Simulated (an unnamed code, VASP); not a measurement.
# One calculation of Hf16N, two programs

```xyz
17
Lattice="6.4113 0.0000 0.0000 -3.2056 5.5523 0.0000 0.0000 0.0000 10.1215" Properties=species:S:1:pos:R:3 pbc="T T T"
Hf   -0.0020    1.8478    1.2589
Hf    1.6005    0.9347    3.7883
Hf    0.0091    1.8541    6.3410
Hf    1.6007    0.9215    8.8704
Hf   -1.6050    4.6238    1.2903
Hf    0.0088    3.6915    3.7880
Hf   -1.6049    4.6236    6.3882
Hf   -0.0017    3.6977    8.8700
Hf    3.2029    1.8477    1.2592
Hf    4.8063    0.9221    3.7411
Hf    3.1923    1.8539    6.3410
Hf    4.8063    0.9215    8.8386
Hf    1.6008    4.6236    1.2589
Hf    3.1922    3.6918    3.7878
Hf    1.6008    4.6111    6.3405
Hf    3.2031    3.6975    8.8699
N     1.6008    2.7730    5.0642
```

Alike in both runs: functional PBE; k mesh 3 × 3 × 2; occupations methfessel-paxton of order 1, width 0.1 eV; no spin polarisation.

The unnamed code relaxed the structure, and its values are those at the end. VASP's run is a single point on that final structure, the one shown.

|  | VASP | unnamed code |
| --- | --- | --- |
| version | VASP 6.6.1 | unnamed code |
| potentials or method | VASP PAW PBE potentials, release 64 (Hf_pv, N) | plane-wave PAW DFT |
| plane-wave cutoff (eV) | 520 | 420 |
| valence electrons in the cell | 165 | 421 |

```csv
,VASP,unnamed code,unnamed code less VASP
rms of the force components (eV/Å),0.020,0.004,-0.0159
```

VASP's potentials hold 165 valence electrons a cell and the unnamed code's 421, so a difference there can come from the potentials and not from the codes.

The k mesh is coarse, so the values compare programs but aren't converged. Neither program's run includes spin-orbit coupling.

How long it took:

- unnamed code: 21 s of wall time on 1 NVIDIA H100 GPU, with 2 threads of an AMD EPYC 7R13 (Zen 3).

Each run was timed once on a shared host, so it is rough. The unnamed code's time covers its whole relaxation, of 5 steps. The unnamed code was a development build.
